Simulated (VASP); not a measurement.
# AlP: single point with PBE

System: AlP, a slab with vacuum.

```
Al P
1.0
     3.75600    0.00000    0.00000
    -1.87800    3.25279    0.00000
     0.00000    0.00000   28.00000
Al P
1 1
Direct
  0.33333 0.66667 0.50000
  0.66667 0.33333 0.50000
```

- Program: VASP 6.6.1
- Task: single point
- Functional: PBE
- Potentials or basis: VASP PAW PBE potentials, release 64 (Al, P)
- Cutoff: 400 eV
- k mesh: 9 × 9 × 1
- Occupations: gaussian, width 0.02 eV
- Spin: no spin polarisation
- Dipole correction: yes
- Further INCAR settings: ALGO = Normal; EDIFF = 1e-06; NBANDS = 11; NELMDL = -8

```yaml
Band_gap_on_the_k_mesh: 2.75 eV (least direct gap 2.83 eV)
```

Levels at points of the mesh, in eV from the valence-band top:
```csv
k point,band 2,band 3,band 4,band 5,band 6,band 7
"(0.00, 0.00, 0.00)",-2.18,-0.76,-0.76,3.24,4.75,4.93
```

Wall time 45 s on 1 thread of Intel(R) Xeon(R) 6975P-C (Granite Rapids), with other jobs on the host, peak memory 0.37 GiB.
